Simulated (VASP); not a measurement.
# Pd (Fd-3m) in VASP: further runs

Pd is run at these levels: r2SCAN; tasks: single point.

Everything below comes from runs of VASP 6.6.1. Logs are shortened: lines on timing, memory, paths and dates and some standing lists are left out, and cuts for length are marked.

**1. The cell of the first run**

Symmetry: Fd-3m, No. 227, cubic system. Conventional cell: a = 5.657 Å, b = 5.657 Å, c = 5.657 Å, α = 90.00°, β = 90.00°, γ = 90.00°. Pd (site symmetry -43m) has 4 Pd at 2.45 Å within 3.2 Å.

This isn't the form of Pd at room conditions, which is fcc.

**2. Single point, r2SCAN, collinear spin (22.63 Å³/atom)**

Input file POSCAR:

```
Pd
1.0
    0.0000000000      2.8286140120      2.8286140120
    2.8286140120      0.0000000000      2.8286140120
    2.8286140120      2.8286140120      0.0000000000
Pd
2
Direct
    0.1250000000      0.1250000000      0.1250000000
    0.8750000000      0.8750000000      0.8750000000
```

Input file INCAR.step1:

```
SYSTEM = Pd
ALGO = Normal
EDIFF = 1E-4
ENCUT = 520
GGA = PE
ISMEAR = -1
ISPIN = 2
LASPH = .TRUE.
LCHARG = .FALSE.
LMAXMIX = 4
LREAL = .FALSE.
LWAVE = .TRUE.
MAGMOM = -0.52 -0.52
NBANDS = 21
NELM = 150
PREC = Accurate
SIGMA = 0.05
```

Input file INCAR.step2:

```
SYSTEM = Pd
ALGO = Normal
EDIFF = 1E-6
ENCUT = 520
ISIF = 2
ISMEAR = -1
ISPIN = 2
ISTART = 1
LASPH = .TRUE.
LCHARG = .FALSE.
LMAXMIX = 4
LMIXTAU = .TRUE.
LORBIT = 11
LREAL = .FALSE.
LWAVE = .FALSE.
MAGMOM = -0.52 -0.52
METAGGA = R2SCAN
NBANDS = 21
NELM = 150
PREC = Accurate
SIGMA = 0.05
```

Input file KPOINTS:

```
k-points
0
G
  11 11 11
  0 0 0
```

Potentials or basis: VASP PAW PBE potentials, release 64 (Pd).

Launch:

```console
> cat potpaw_PBE.64/Pd/POTCAR > POTCAR
> cp INCAR.step1 INCAR
> mpirun -np 1 vasp_std > vasp.out
> cp INCAR.step2 INCAR
> mpirun -np 1 vasp_std > vasp.out
```

OUTCAR:

```text
SYSTEM = Pd
   EDIFF = 1E-6
   ENCUT = 520
   ISIF = 2
   ISMEAR = -1
   ISPIN = 2
   ISTART = 1
   LASPH = .TRUE.
   LORBIT = 11
   LREAL = .FALSE.
   METAGGA = R2SCAN
   NELM = 150
   PREC = Accurate

 ion  position               nearest neighbor table
   1  0.125  0.125  0.125-   2 2.45   2 2.45   2 2.45   2 2.45
   2  0.875  0.875  0.875-   1 2.45   1 2.45   1 2.45   1 2.45

  LATTYP: Found a face centered cubic cell.
 ALAT       =     5.6572280240

  Lattice vectors:

 A1 = (   0.0000000000,   2.8286140120,   2.8286140120)
 A2 = (   2.8286140120,   0.0000000000,   2.8286140120)
 A3 = (   2.8286140120,   2.8286140120,   0.0000000000)

Analysis of symmetry for initial positions (statically):
=====================================================================
 Subroutine PRICEL returns:
 Original cell was already a primitive cell.

 Routine SETGRP: Setting up the symmetry group for a
 face centered cubic supercell.

 Subroutine GETGRP returns: Found 48 space group operations
 (whereof 12 operations were pure point group operations)
 out of a pool of 48 trial point group operations.

The static configuration has the point symmetry D_3d.
 The point group associated with its full space group is O_h .

Analysis of symmetry for dynamics (positions and initial velocities):
=====================================================================
 Subroutine PRICEL returns:
 Original cell was already a primitive cell.

 Routine SETGRP: Setting up the symmetry group for a
 face centered cubic supercell.

 Subroutine GETGRP returns: Found 48 space group operations
 (whereof 12 operations were pure point group operations)
 out of a pool of 48 trial point group operations.

The dynamic configuration has the point symmetry D_3d.
 The point group associated with its full space group is O_h .

Analysis of structural, dynamic, and magnetic symmetry:
=====================================================================
 Subroutine PRICEL returns:
 Original cell was already a primitive cell.

 Routine SETGRP: Setting up the symmetry group for a
 face centered cubic supercell.

 Subroutine GETGRP returns: Found 48 space group operations
 (whereof 12 operations were pure point group operations)
 out of a pool of 48 trial point group operations.

The overall configuration has the point symmetry D_3d.
 The point group associated with its full space group is O_h .

 Subroutine INISYM returns: Found 48 space group operations
 (whereof 12 operations are pure point group operations),
 and found     1 'primitive' translations

----------------------------------------------------------------------------------------

                                     Primitive cell

  volume of cell :      45.2638

  direct lattice vectors                    reciprocal lattice vectors
     0.000000000  2.828614012  2.828614012    -0.176765016  0.176765016  0.176765016
     2.828614012  0.000000000  2.828614012     0.176765016 -0.176765016  0.176765016
     2.828614012  2.828614012  0.000000000     0.176765016  0.176765016 -0.176765016

  length of vectors
     4.000264298  4.000264298  4.000264298     0.306165988  0.306165988  0.306165988

  position of ions in fractional coordinates (direct lattice)
     0.125000000  0.125000000  0.125000000
     0.875000000  0.875000000  0.875000000

  ion indices of the primitive-cell ions
   primitive index   ion index
                 1           1
                 2           2

----------------------------------------------------------------------------------------

 KPOINTS: k-points

Automatic generation of k-mesh.
 Grid dimensions read from file:
 generate k-points for:   11   11   11

 Generating k-lattice:

  Cartesian coordinates                     Fractional coordinates (reciprocal lattice)
    -0.016069547  0.016069547  0.016069547     0.090909091  0.000000000  0.000000000
     0.016069547 -0.016069547  0.016069547     0.000000000  0.090909091  0.000000000
     0.016069547  0.016069547 -0.016069547     0.000000000  0.000000000  0.090909091

  Length of vectors
     0.027833272  0.027833272  0.027833272

  Shift w.r.t. Gamma in fractional coordinates (k-lattice)
     0.000000000  0.000000000  0.000000000

 Subroutine IBZKPT returns following result:
 ===========================================

 Found     56 irreducible k-points:

 Following reciprocal coordinates:
            Coordinates               Weight
  0.000000  0.000000  0.000000      1.000000
  0.090909  0.000000  0.000000      8.000000
  0.181818  0.000000  0.000000      8.000000
  0.272727  0.000000  0.000000      8.000000
  0.363636  0.000000  0.000000      8.000000
  0.454545  0.000000  0.000000      8.000000
[... 16 lines left out ...]
 -0.272727  0.181818  0.000000     24.000000
 -0.181818  0.181818  0.000000     12.000000
 [... further k-points ...]
   k-points           NKPTS =     56   k-points in BZ     NKDIM =     56   number of bands    NBANDS=     21
   number of dos      NEDOS =    301   number of ions     NIONS =      2
   total plane-waves  NPLWV =  27000
   dimension x,y,z NGX =    30 NGY =   30 NGZ =   30
   dimension x,y,z NGXF=    60 NGYF=   60 NGZF=   60
   ions per type =               2
   NGX,Y,Z   is equivalent  to a cutoff of  12.47, 12.47, 12.47 a.u.
   NGXF,Y,Z  is equivalent  to a cutoff of  24.94, 24.94, 24.94 a.u.
 SYSTEM =  Pd
   PREC   = accura    normal or accurate (medium, high low for compatibility)
   ISTART =      1    job   : 0-new  1-cont  2-samecut
   ICHARG =      0    charge: 1-file 2-atom 10-const
   ISPIN  =      2    spin polarized calculation?
   LNONCOLLINEAR =      F non collinear calculations
   LSORBIT =      F    spin-orbit coupling
   LASPH  =      T    aspherical Exc in radial PAW
   ENCUT  =  520.0 eV  38.22 Ry    6.18 a.u.   7.44  7.44  7.44*2*pi/ulx,y,z
   NELM   =    150;   NELMIN=  2; NELMDL=  0     # of ELM steps
   EDIFF  = 0.1E-05   stopping-criterion for ELM
   LREAL  =      F    real-space projection
   EDIFFG = 0.1E-04   stopping-criterion for IOM
   NSW    =      0    number of steps for IOM
   IBRION =     -1    ionic relax: 0-MD 1-quasi-New 2-CG
   NFREE  =      0    steps in history (QN), initial steepest desc. (CG)
   ISIF   =      2    stress and relaxation
   ISYM   =      2    0-nonsym 1-usesym 2-fastsym
   POTIM  = 0.5000    time-step for ionic-motion
   TEBEG  =    0.0;   TEEND  =   0.0 temperature during run
   PSTRESS=    0.0 pullay stress
   NELECT =      20.0000    total number of electrons
   NUPDOWN=      -1.0000    fix difference up-down
   EMIN   =  10.00;   EMAX   =-10.00  energy-range for DOS
   EFERMI =   0.00;   METHOD = LEGACY
   ISMEAR =    -1;   SIGMA  =   0.05  broadening in eV -4-tet -1-fermi 0-gaus
   EFERMI_NEDOS =   21; number of points for ismear=-14 and -15
   IALGO  =     38    algorithm
   IMIX   =      4    mixing-type and parameters
     AMIX     =   0.40;   BMIX     =  1.00
     AMIX_MAG =   1.60;   BMIX_MAG =  1.00
  volume/ion in A,a.u.               =      22.63       152.73
  Fermi-wavevector in a.u.,A,eV,Ry     =   1.246908  2.356315 21.154066  1.554780
  Thomas-Fermi vector in A             =   2.381064
   LORBIT       =     11    0 simple, 1 ext, 2 COOP (PROOUT), +10 PAW based schemes
   METAGGA = R2SCAN    functional components
   LHFCALC =     F    Hartree Fock is set to
   AEXX    =    0.0000 exact exchange contribution
   IVDW    =     0    specifies the selected vdW correction
   LEPSILON=     F    determine dielectric tensor
   LRPA    =     F    only Hartree local field effects (RPA)
 spin polarized calculation
  energy-cutoff  :      520.00
  volume of cell :       45.26
 maximum number of plane-waves:      1243
 NGX is ok and might be reduce to    30

 number of electron      20.0000000 magnetization      -1.0726390

 Free energy of the ion-electron system (eV)
  ---------------------------------------------------
  ext. energy  EPLUGINS =         0.00000000
  ---------------------------------------------------
  free energy    TOTEN  =       -43.53985934 eV

  energy without entropy =      -43.51002917  energy(sigma->0) =      -43.52494426

 E-fermi :   4.7251     XC(G=0): -10.9748

 val. band max:        4.7233895081   @ k =  -0.4545   0.2727   0.0000
 cond. band min:       4.7310387228   @ k =   0.0909   0.0909   0.0000
 fundamental gap:      0.0076492147
 Fermi energy:         4.7250780942

 spin component 1

 k-point     1 :       0.0000    0.0000    0.0000
  band No.  band energies     occupation
      1      -0.2872      1.00000
      2       0.9481      1.00000
      3       0.9481      1.00000
      4       1.1609      1.00000
      5       1.1609      1.00000
      6       1.1609      1.00000
[... 13 lines left out ...]
     20      19.7077      0.00000
     21      19.7077      0.00000
[... 529 lines left out ...]
 k-point    24 :      -0.1818    0.1818    0.0000
  band No.  band energies     occupation
      1       0.6101      1.00000
      2       0.7189      1.00000
      3       1.0777      1.00000
      4       1.2069      1.00000
      5       1.3959      1.00000
      6       1.8409      1.00000
[... 13 lines left out ...]
     20      22.0287      0.00000
     21      24.6045      0.00000

 [... further k-points ...]

 spin component 2

 k-point     1 :       0.0000    0.0000    0.0000
  band No.  band energies     occupation
      1      -0.3029      1.00000
      2       0.5458      1.00000
      3       0.5458      1.00000
      4       0.6994      1.00000
      5       0.6994      1.00000
      6       0.6994      1.00000
[... 13 lines left out ...]
     20      19.6127      0.00000
     21      19.6127      0.00000
[... 529 lines left out ...]
 k-point    24 :      -0.1818    0.1818    0.0000
  band No.  band energies     occupation
      1       0.1785      1.00000
      2       0.3864      1.00000
      3       0.6563      1.00000
      4       0.9421      1.00000
      5       0.9895      1.00000
      6       1.3969      1.00000
[... 13 lines left out ...]
     20      21.8989      0.00000
     21      24.4962      0.00000

 [... further k-points ...]

------------------------ aborting loop because EDIFF is reached ----------------------------------------

  FORCE on cell =-STRESS in cart. coord.  units (eV):
  Direction    XX          YY          ZZ          XY          YZ          ZX
  --------------------------------------------------------------------------------------
  -------------------------------------------------------------------------------------
  Total        0.9782797      0.9782797      0.9782797      0.0000000     -0.0000000     -0.0000000
  in kB       34.6276142     34.6276142     34.6276142      0.0000000     -0.0000000     -0.0000000
  external PRESSURE =      34.6276142 kB  Pullay stress =       0.0000000 kB

 VOLUME and BASIS-vectors are now :
 -----------------------------------------------------------------------------
  energy-cutoff  :      520.00
  volume of cell :       45.26
      direct lattice vectors                 reciprocal lattice vectors
     0.000000000  2.828614012  2.828614012    -0.176765016  0.176765016  0.176765016
     2.828614012  0.000000000  2.828614012     0.176765016 -0.176765016  0.176765016
     2.828614012  2.828614012  0.000000000     0.176765016  0.176765016 -0.176765016

 POSITION                                       TOTAL-FORCE (eV/Angst)
 -----------------------------------------------------------------------------------
      0.70715      0.70715      0.70715         0.000000      0.000000      0.000000
      4.95007      4.95007      4.95007        -0.000000     -0.000000     -0.000000
 -----------------------------------------------------------------------------------
    total drift:                               -0.000000      0.000000      0.000000

  FREE ENERGIE OF THE ION-ELECTRON SYSTEM (eV)
  ---------------------------------------------------
  free  energy   TOTEN  =       -43.5398593396 eV

  energy  without entropy=      -43.5100291747  energy(sigma->0) =      -43.52494426

 total charge

# of ion       s       p       d       tot
------------------------------------------
    1        0.549   0.338   8.541   9.428
    2        0.549   0.338   8.541   9.428
--------------------------------------------------
tot          1.098   0.676  17.082  18.855

 magnetization (x)

# of ion       s       p       d       tot
------------------------------------------
    1        0.007   0.006  -0.539  -0.526
    2        0.007   0.006  -0.539  -0.526
--------------------------------------------------
tot          0.013   0.011  -1.077  -1.053
```

Run time: 6.2 min. Hardware: 1 thread of Oxide Virtual Turin-like, shared host; peak memory 0.21 GiB.

Results:

- Free energy: -43.5399 eV
- Pressure: 3.5 GPa
- Net moment: -1.07 μB per cell
- Site moments: Pd -0.53 μB
- Valence electrons inside the program's atomic spheres: Pd 9.43

Caveat: the cell stands under pressure; the PAW data sets were made with another functional, which shifts forces and pressure a little.

**3. Single point, r2SCAN, collinear spin (23.57 Å³/atom)**

This run uses another cell than the first one, of 23.57 Å³/atom.

Input file POSCAR:

```
Pd
1.0
    0.0000000000      2.8673669647      2.8673669647
    2.8673669647      0.0000000000      2.8673669647
    2.8673669647      2.8673669647      0.0000000000
Pd
2
Direct
    0.1250000000      0.1250000000      0.1250000000
    0.8750000000      0.8750000000      0.8750000000
```

Input file INCAR.step1:

```
SYSTEM = Pd
PREC = Accurate ; ENCUT = 520
ISMEAR = -1 ; SIGMA = 0.05
LREAL = .False. ; LASPH = .True.
NELM = 150 ; ISPIN = 2
MAGMOM = -0.52 -0.52 ; LMAXMIX = 4
NBANDS = 21 ; GGA = PE
ALGO = Normal ; EDIFF = 1E-4
LWAVE = .True. ; LCHARG = .False.
```

Input file INCAR.step2:

```
SYSTEM = Pd
PREC = Accurate ; ENCUT = 520
EDIFF = 1E-6 ; ISMEAR = -1
SIGMA = 0.05 ; LREAL = .False.
LASPH = .True. ; NELM = 150
ALGO = Normal ; ISIF = 2
LWAVE = .False. ; LCHARG = .True.
ISPIN = 2 ; MAGMOM = -0.52 -0.52
LORBIT = 11 ; LMAXMIX = 4
METAGGA = R2SCAN ; LMIXTAU = .True.
LELF = .True. ; LVHAR = .True.
NBANDS = 21 ; ISTART = 1
```

Input file KPOINTS:

```
Automatic mesh
0
Gamma
  11 11 11
  0 0 0
```

Potentials or basis: VASP PAW PBE potentials, release 64 (Pd).

Launch:

```console
> cat potpaw_PBE.64/Pd/POTCAR > POTCAR
> cp INCAR.step1 INCAR
> mpirun -np 1 vasp_std > vasp.out
> cp INCAR.step2 INCAR
> mpirun -np 1 vasp_std > vasp.out
```

It took 6.5 min on 1 thread of Oxide Virtual Turin-like, shared host; peak memory 0.21 GiB.

The run converged. Its results:

* Free energy: -43.5602 eV
* Pressure: 0.0 GPa
* Net moment: -1.04 μB per cell
* Site moments: Pd -0.51 μB
* Valence electrons inside the program's atomic spheres: Pd 9.37

Levels at points of the mesh, in eV from the Fermi level:
Spin up:
```
           k point  band 8  band 9  band 10  band 11  band 12  band 13
(0.00, 0.00, 0.00)   -1.27   -1.27    -0.09    -0.09    12.28    12.28
```
Spin down:
| k point | band 7 | band 8 | band 9 | band 10 | band 11 | band 12 | band 13 | band 14 | band 15 | band 16 |
| --- | --- | --- | --- | --- | --- | --- | --- | --- | --- | --- |
| (0.00, 0.00, 0.00) | -1.81 | -1.81 | -1.81 | -0.60 | -0.60 | 12.16 | 12.16 | 12.16 | 12.55 | 12.55 |

Caveat: the PAW data sets were made with another functional, which shifts forces and pressure a little.
